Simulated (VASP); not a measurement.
# Ge (I4_1/amd) in VASP: further runs

Ge is run at these levels: r2SCAN; tasks: single point.

Everything below comes from runs of VASP 6.6.1. Logs are shortened: lines on timing, memory, paths and dates and some standing lists are left out, and cuts for length are marked.

**1. The cell of the first run**

Symmetry: I4_1/amd, No. 141, tetragonal system. The conventional cell has a = 5.303 Å, b = 5.303 Å, c = 2.711 Å, α = 90.00°, β = 90.00°, γ = 90.00°. Within 3.6 Å of Ge (site symmetry -4m2) lie 10 Ge at 2.71 to 3.34 Å.

**2. Single point, r2SCAN (strain +0.030 along x and y, -0.030 along z)**

POSCAR

```
Ge
1.0
   -2.6517244106      2.6517244106      1.3554902639
    2.6517244106     -2.6517244106      1.3554902639
    2.6517244106      2.6517244106     -1.3554902639
Ge
2
Direct
    0.2500000000      0.7500000000      0.5000000000
    0.5000000000      0.5000000000      0.0000000000
```

INCAR.step1

```
ALGO = Normal ; EDIFF = 1E-4
ENCUT = 520 ; GGA = PE
ISMEAR = 0 ; LASPH = T
LCHARG = F ; LREAL = F
LWAVE = T ; NBANDS = 21
NELM = 100 ; PREC = Accurate
SIGMA = 0.15
```

INCAR.step2

```
ALGO = Normal ; EDIFF = 1E-6
ENCUT = 520 ; ISIF = 2
ISMEAR = 0 ; ISTART = 1
LASPH = T ; LCHARG = F
LMIXTAU = T ; LREAL = F
LWAVE = F ; METAGGA = R2SCAN
NBANDS = 21 ; NELM = 100
PREC = Accurate ; SIGMA = 0.15
```

KPOINTS

```
k-points
0
Gamma
  20 20 20
```

Potentials or basis: VASP PAW PBE potentials, release 64 (Ge_d).

The run is started by

```console
$ cat potpaw_PBE.64/Ge_d/POTCAR > POTCAR
$ cp INCAR.step1 INCAR
$ mpirun -np 1 vasp_std > vasp.out
$ cp INCAR.step2 INCAR
$ mpirun -np 1 vasp_std > vasp.out
```

OUTCAR:

```text
EDIFF = 1E-6
   ENCUT = 520
   ISIF = 2
   ISMEAR = 0
   ISTART = 1
   LASPH = T
   LREAL = F
   METAGGA = R2SCAN
   NELM = 100
   PREC = Accurate

 ion  position               nearest neighbor table
   1  0.250  0.750  0.500-   2 2.74   2 2.74   2 2.74   2 2.74
   2  0.500  0.500  0.000-   1 2.74   1 2.74   1 2.74   1 2.74

  LATTYP: Found a body centered tetragonal cell.
 ALAT       =     5.3034488212
 C/A-ratio  =     0.5111731289

  Lattice vectors:

 A1 = (  -2.6517244106,   2.6517244106,   1.3554902639)
 A2 = (   2.6517244106,  -2.6517244106,   1.3554902639)
 A3 = (   2.6517244106,   2.6517244106,  -1.3554902639)

Analysis of symmetry for initial positions (statically):
=====================================================================
 Subroutine PRICEL returns:
 Original cell was already a primitive cell.

 Routine SETGRP: Setting up the symmetry group for a
 body centered tetragonal supercell.

 Subroutine GETGRP returns: Found 16 space group operations
 (whereof  8 operations were pure point group operations)
 out of a pool of 16 trial point group operations.

The static configuration has the point symmetry D_2d.
 The point group associated with its full space group is D_4h.

Analysis of symmetry for dynamics (positions and initial velocities):
=====================================================================
 Subroutine PRICEL returns:
 Original cell was already a primitive cell.

 Routine SETGRP: Setting up the symmetry group for a
 body centered tetragonal supercell.

 Subroutine GETGRP returns: Found 16 space group operations
 (whereof  8 operations were pure point group operations)
 out of a pool of 16 trial point group operations.

The dynamic configuration has the point symmetry D_2d.
 The point group associated with its full space group is D_4h.

 Subroutine INISYM returns: Found 16 space group operations
 (whereof  8 operations are pure point group operations),
 and found     1 'primitive' translations

----------------------------------------------------------------------------------------

                                     Primitive cell

  volume of cell :      38.1253

  direct lattice vectors                    reciprocal lattice vectors
    -2.651724411  2.651724411  1.355490264     0.000000000  0.188556548  0.368870226
     2.651724411 -2.651724411  1.355490264     0.188556548  0.000000000  0.368870226
[... 83 lines left out ...]
   ENCUT  =  520.0 eV  38.22 Ry    6.18 a.u.   7.41  7.41  7.41*2*pi/ulx,y,z
   NELM   =    100;   NELMIN=  2; NELMDL=  0     # of ELM steps
   EDIFF  = 0.1E-05   stopping-criterion for ELM
   LREAL  =      F    real-space projection
   EDIFFG = 0.1E-04   stopping-criterion for IOM
   NSW    =      0    number of steps for IOM
   IBRION =     -1    ionic relax: 0-MD 1-quasi-New 2-CG
   NFREE  =      0    steps in history (QN), initial steepest desc. (CG)
   ISIF   =      2    stress and relaxation
   ISYM   =      2    0-nonsym 1-usesym 2-fastsym
   POTIM  = 0.5000    time-step for ionic-motion
   TEBEG  =    0.0;   TEEND  =   0.0 temperature during run
   PSTRESS=    0.0 pullay stress
   NELECT =      28.0000    total number of electrons
   NUPDOWN=      -1.0000    fix difference up-down
   EMIN   =  10.00;   EMAX   =-10.00  energy-range for DOS
   EFERMI =   0.00;   METHOD = LEGACY
   ISMEAR =     0;   SIGMA  =   0.15  broadening in eV -4-tet -1-fermi 0-gaus
   EFERMI_NEDOS =   21; number of points for ismear=-14 and -15
   IALGO  =     38    algorithm
   IMIX   =      4    mixing-type and parameters
     AMIX     =   0.40;   BMIX     =  1.00
     AMIX_MAG =   1.60;   BMIX_MAG =  1.00
  volume/ion in A,a.u.               =      19.06       128.64
  Fermi-wavevector in a.u.,A,eV,Ry     =   1.477032  2.791185 29.682774  2.181622
  Thomas-Fermi vector in A             =   2.591486
   LORBIT       =      0    0 simple, 1 ext, 2 COOP (PROOUT), +10 PAW based schemes
   METAGGA = R2SCAN    functional components
   LHFCALC =     F    Hartree Fock is set to
   AEXX    =    0.0000 exact exchange contribution
   IVDW    =     0    specifies the selected vdW correction
   LEPSILON=     F    determine dielectric tensor
   LRPA    =     F    only Hartree local field effects (RPA)
 non-spin polarized calculation
 Gauss-broadening in eV      SIGMA  =   0.15
  energy-cutoff  :      520.00
  volume of cell :       38.13
 maximum number of plane-waves:      1048
 NGX is ok and might be reduce to    30

 number of electron      27.9999981 magnetization

 Free energy of the ion-electron system (eV)
  ---------------------------------------------------
  ext. energy  EPLUGINS =         0.00000000
  ---------------------------------------------------
  free energy    TOTEN  =       -26.99147649 eV

  energy without entropy =      -26.98247933  energy(sigma->0) =      -26.98697791

 E-fermi :   6.3287     XC(G=0): -12.2097

 val. band max:        6.3189727370   @ k =  -0.4500   0.1500   0.1000
 cond. band min:       6.3314929675   @ k =  -0.3000   0.1000   0.0500
 fundamental gap:      0.0125202305
 Fermi energy:         6.3286746229

 k-point     1 :       0.0000    0.0000    0.0000
  band No.  band energies     occupation
      1     -19.0929      2.00000
      2     -19.0920      2.00000
      3     -19.0648      2.00000
      4     -19.0197      2.00000
      5     -18.9081      2.00000
      6     -18.9081      2.00000
[... 565 lines left out ...]
     20      15.8163      0.00000
     21      17.3283      0.00000

 [... further k-points ...]

------------------------ aborting loop because EDIFF is reached ----------------------------------------

  FORCE on cell =-STRESS in cart. coord.  units (eV):
  Direction    XX          YY          ZZ          XY          YZ          ZX
  --------------------------------------------------------------------------------------
  -------------------------------------------------------------------------------------
  Total       -0.8310659     -0.8310659      0.6549158      0.0000000     -0.0000000      0.0000000
  in kB      -34.9247151    -34.9247151     27.5221844      0.0000000     -0.0000000      0.0000000
  external PRESSURE =     -14.1090820 kB  Pullay stress =       0.0000000 kB

 VOLUME and BASIS-vectors are now :
 -----------------------------------------------------------------------------
  energy-cutoff  :      520.00
  volume of cell :       38.13
      direct lattice vectors                 reciprocal lattice vectors
    -2.651724411  2.651724411  1.355490264     0.000000000  0.188556548  0.368870226
     2.651724411 -2.651724411  1.355490264     0.188556548  0.000000000  0.368870226
     2.651724411  2.651724411 -1.355490264     0.188556548  0.188556548  0.000000000

 POSITION                                       TOTAL-FORCE (eV/Angst)
 -----------------------------------------------------------------------------------
      2.65172      0.00000      0.67775         0.000000     -0.000000      0.000000
      0.00000      0.00000      1.35549        -0.000000      0.000000     -0.000000
 -----------------------------------------------------------------------------------
    total drift:                                0.000000     -0.000000      0.000000

  FREE ENERGIE OF THE ION-ELECTRON SYSTEM (eV)
  ---------------------------------------------------
  free  energy   TOTEN  =       -26.9914764941 eV

  energy  without entropy=      -26.9824793259  energy(sigma->0) =      -26.98697791
```

OUTCAR.step1:

```text
EDIFF = 1E-4
   ENCUT = 520
   GGA = PE
   ISMEAR = 0
   LASPH = T
[... 800 lines left out ...]
 -----------------------------------------------------------------------------------
      2.65172      0.00000      0.67775         0.000000      0.000000      0.000000
      0.00000      0.00000      1.35549        -0.000000     -0.000000     -0.000000
 -----------------------------------------------------------------------------------
    total drift:                                0.000000     -0.000000      0.000000

  FREE ENERGIE OF THE ION-ELECTRON SYSTEM (eV)
  ---------------------------------------------------
  free  energy   TOTEN  =        -8.5454750759 eV

  energy  without entropy=       -8.5354912495  energy(sigma->0) =       -8.54048316
```

Wall time 14 min (1 thread of Intel Xeon 6975P-C (Granite Rapids), shared host); peak memory 0.49 GiB.

Results:

```yaml
Free_energy: -26.9915 eV
Pressure: -1.4 GPa
Band_gap_on_the_k_mesh: zero (bands 14 and 15 overlap by 4.85 eV)
```

Caveat: the cell differs from its parent crystal (strain +0.030 along x and y, -0.030 along z); the stress differs along the axes, from -3 to 3 GPa; the PAW data sets were made with another functional, which shifts forces and pressure a little.

**3. Single point, r2SCAN (strain +0.000 along x and y, +0.030 along z)**

POSCAR

```
Ge
1.0
   -2.5744897190      2.5744897190      1.4393350225
    2.5744897190     -2.5744897190      1.4393350225
    2.5744897190      2.5744897190     -1.4393350225
Ge
2
Direct
    0.2500000000      0.7500000000      0.5000000000
    0.5000000000      0.5000000000      0.0000000000
```

INCAR.step1

```
SYSTEM = Ge
PREC     = Accurate       ! precision mode
ENCUT    = 520            ! plane-wave cutoff, eV
ISMEAR   = 0              ! smearing method
SIGMA    = 0.15           ! smearing width, eV
LREAL    = .False.        ! projectors in reciprocal space
LASPH    = .True.         ! aspherical terms in the spheres
NELM     = 100            ! most SCF steps
NBANDS   = 21             ! bands
GGA      = PE             ! functional
ALGO     = Normal         ! electronic algorithm
EDIFF    = 1E-4           ! SCF threshold, eV
LWAVE    = .True.         ! write WAVECAR
LCHARG   = .False.        ! write CHGCAR
```

INCAR.step2

```
SYSTEM = Ge
PREC     = Accurate       ! precision mode
ENCUT    = 520            ! plane-wave cutoff, eV
EDIFF    = 1E-6           ! SCF threshold, eV
ISMEAR   = 0              ! smearing method
SIGMA    = 0.15           ! smearing width, eV
LREAL    = .False.        ! projectors in reciprocal space
LASPH    = .True.         ! aspherical terms in the spheres
NELM     = 100            ! most SCF steps
ALGO     = Normal         ! electronic algorithm
ISIF     = 2              ! what is computed and relaxed
LWAVE    = .False.        ! write WAVECAR
LCHARG   = .False.        ! write CHGCAR
METAGGA  = R2SCAN         ! meta-GGA
LMIXTAU  = .True.       
NBANDS   = 21             ! bands
ISTART   = 1
```

KPOINTS

```
Automatic mesh
0
Gamma
  20 20 20
  0 0 0
```

Potentials or basis: VASP PAW PBE potentials, release 64 (Ge_d).

The run is started by

```console
$ cat potpaw_PBE.64/Ge_d/POTCAR > POTCAR
$ cp INCAR.step1 INCAR
$ mpirun -np 1 vasp_std > vasp.out
$ cp INCAR.step2 INCAR
$ mpirun -np 1 vasp_std > vasp.out
```

OUTCAR:

```text
SYSTEM = Ge
   PREC = Accurate
   ENCUT = 520
   EDIFF = 1E-6
   ISMEAR = 0
   LREAL = .False.
   LASPH = .True.
   NELM = 100
   ISIF = 2
   METAGGA = R2SCAN
   ISTART = 1

 ion  position               nearest neighbor table
   1  0.250  0.750  0.500-   2 2.67   2 2.67   2 2.67   2 2.67
   2  0.500  0.500  0.000-   1 2.67   1 2.67   1 2.67   1 2.67

  LATTYP: Found a body centered tetragonal cell.
 ALAT       =     5.1489794380
 C/A-ratio  =     0.5590758479

  Lattice vectors:

[... 767 lines left out ...]

  FORCE on cell =-STRESS in cart. coord.  units (eV):
  Direction    XX          YY          ZZ          XY          YZ          ZX
  --------------------------------------------------------------------------------------
  -------------------------------------------------------------------------------------
  Total       -0.4028385     -0.4028385     -0.4490917      0.0000000      0.0000000      0.0000000
  in kB      -16.9136498    -16.9136498    -18.8556463      0.0000000      0.0000000      0.0000000
  external PRESSURE =     -17.5609820 kB  Pullay stress =       0.0000000 kB

 VOLUME and BASIS-vectors are now :
 -----------------------------------------------------------------------------
  energy-cutoff  :      520.00
  volume of cell :       38.16
      direct lattice vectors                 reciprocal lattice vectors
    -2.574489719  2.574489719  1.439335022     0.000000000  0.194213244  0.347382640
     2.574489719 -2.574489719  1.439335022     0.194213244  0.000000000  0.347382640
     2.574489719  2.574489719 -1.439335022     0.194213244  0.194213244  0.000000000

 POSITION                                       TOTAL-FORCE (eV/Angst)
 -----------------------------------------------------------------------------------
      2.57449      0.00000      0.71967        -0.000000     -0.000000     -0.000000
      0.00000      0.00000      1.43934         0.000000      0.000000      0.000000
 -----------------------------------------------------------------------------------
    total drift:                                0.000000     -0.000000      0.000000

  FREE ENERGIE OF THE ION-ELECTRON SYSTEM (eV)
  ---------------------------------------------------
  free  energy   TOTEN  =       -27.0266770673 eV

  energy  without entropy=      -27.0192193642  energy(sigma->0) =      -27.02294822
```

OSZICAR.step1:

```text
N       E                     dE             d eps       ncg     rms          rms(c)
DAV:   1     0.176776626008E+03    0.17678E+03   -0.14198E+04 30613   0.380E+03
DAV:   2     0.155272362998E+02   -0.16125E+03   -0.15644E+03 27030   0.594E+02
DAV:   3    -0.791933903850E+01   -0.23447E+02   -0.23259E+02 30660   0.133E+02
DAV:   4    -0.858533985956E+01   -0.66600E+00   -0.66550E+00 30238   0.262E+01
DAV:   5    -0.859528316954E+01   -0.99433E-02   -0.99431E-02 30201   0.351E+00    0.204E+00
DAV:   6    -0.858279274605E+01    0.12490E-01   -0.18162E-02 36662   0.228E+00    0.116E+00
DAV:   7    -0.857780731314E+01    0.49854E-02   -0.13747E-02 36400   0.175E+00    0.109E-01
DAV:   8    -0.857768606446E+01    0.12125E-03   -0.21752E-03 34125   0.808E-01    0.386E-02
DAV:   9    -0.857769086551E+01   -0.48011E-05   -0.49871E-05 19739   0.103E-01
   1 F= -.85776909E+01 E0= -.85736256E+01  d E =-.813058E-02
```

It took 15 min on 1 thread of Intel Xeon 6975P-C (Granite Rapids), shared host; peak memory 0.49 GiB.

Results:

- Free energy: -27.0267 eV
- Pressure: -1.8 GPa
- Band gap on the k mesh: zero (bands 14 and 15 overlap by 5.43 eV)

Stress tensor (GPa, compression positive):
```
-1.69  0.00  0.00
 0.00 -1.69  0.00
 0.00  0.00 -1.89
```

Levels at points of the mesh, in eV from the Fermi level:
```csv
k point,band 12,band 13,band 14,band 15,band 16,band 17
"(0.00, 0.00, 0.00)",-3.85,-2.31,-2.31,3.95,7.82,7.98
"(0.50, 0.00, 0.00)",-6.65,-2.64,-1.99,-1.58,2.80,3.72
"(0.50, 0.50, 0.00)",-10.79,0.75,0.75,2.40,2.40,7.26
"(0.50, 0.50, 0.50)",-9.02,-5.93,-5.93,5.74,5.74,11.67
```

Caveat: the cell differs from its parent crystal (strain +0.000 along x and y, +0.030 along z); the PAW data sets were made with another functional, which shifts forces and pressure a little.

**4. Single point, r2SCAN (strain +0.030 along x and y, +0.000 along z)**

POSCAR

```
Ge
1.0
   -2.6517244106      2.6517244106      1.3974126432
    2.6517244106     -2.6517244106      1.3974126432
    2.6517244106      2.6517244106     -1.3974126432
Ge
2
Direct
    0.2500000000      0.7500000000      0.5000000000
    0.5000000000      0.5000000000      0.0000000000
```

INCAR.step1

```
SYSTEM = Ge
PREC = Accurate
ENCUT = 520
ISMEAR = 0
SIGMA = 0.15
LREAL = .False.
LASPH = .True.
NELM = 80
NBANDS = 21
GGA = PE
ALGO = Normal
EDIFF = 1E-4
LWAVE = .True.
LCHARG = .False.
```

INCAR.step2

```
SYSTEM = Ge
PREC = Accurate
ENCUT = 520
EDIFF = 1E-6
ISMEAR = 0
SIGMA = 0.15
LREAL = .False.
LASPH = .True.
NELM = 80
ALGO = Normal
ISIF = 2
LWAVE = .False.
LCHARG = .False.
METAGGA = R2SCAN
LMIXTAU = .True.
NBANDS = 21
ISTART = 1
```

KPOINTS is that of step 3.

The run is started by

```console
$ cat potpaw_PBE.64/Ge_d/POTCAR > POTCAR
$ cp INCAR.step1 INCAR
$ mpirun -np 1 vasp_std > vasp.out
$ cp INCAR.step2 INCAR
$ mpirun -np 1 vasp_std > vasp.out
```

Run time: 14 min. Hardware: 1 thread of Intel Xeon 6975P-C (Granite Rapids), shared host; peak memory 0.49 GiB.

It converged, with:

```yaml
Free_energy: -26.9958 eV
Pressure: -3.7 GPa
Band_gap_on_the_k_mesh: zero (bands 14 and 15 overlap by 4.89 eV)
```

Stress tensor (GPa, compression positive):
```
-4.68  0.00  0.00
 0.00 -4.68  0.00
 0.00  0.00 -1.62
```

Levels at points of the mesh, in eV from the Fermi level:
```tsv
k point	band 11	band 12	band 13	band 14	band 15	band 16	band 17	band 18
(0.00, 0.00, 0.00)	-13.40	-4.66	-2.46	-2.46	3.80	7.31	7.31	8.66
(0.50, 0.00, 0.00)	-7.97	-6.26	-2.73	-2.14	-1.16	2.98	3.57	5.47
(0.50, 0.50, 0.00)	-10.73	-10.73	0.46	0.46	1.76	1.76	8.23	8.23
(0.50, 0.50, 0.50)	-9.23	-9.23	-5.76	-5.76	6.97	6.97	10.53	10.53
```

Caveat: the cell differs from its parent crystal (strain +0.030 along x and y, +0.000 along z); the cell stands under tension; the PAW data sets were made with another functional, which shifts forces and pressure a little.

**5. Overview**

```csv
cell,gap on the mesh (eV),pressure (GPa)
"a = 3.988 Å, angles 96.6, 96.6, 140.3°, 2 atoms",none,-1.4
"a = 3.915 Å, angles 97.8, 97.8, 136.9°, 2 atoms",none,-1.8
"a = 4.002 Å, angles 97.0, 97.0, 139.1°, 2 atoms",none,-3.7
```

Alike in all rows: task single point; level r2SCAN; potentials or basis VASP PAW PBE potentials, release 64 (Ge_d); no spin polarisation; k mesh 20 × 20 × 20; cutoff (eV) 520; smearing gaussian 0.15 eV.

Caveats: the PAW data sets were made with another functional, which shifts forces and pressure a little; the stress differs along the axes, from -3 to 3 GPa (at least some runs); the cell stands under tension (at least some runs).

Absolute energies hang on the potentials; compare differences alone.
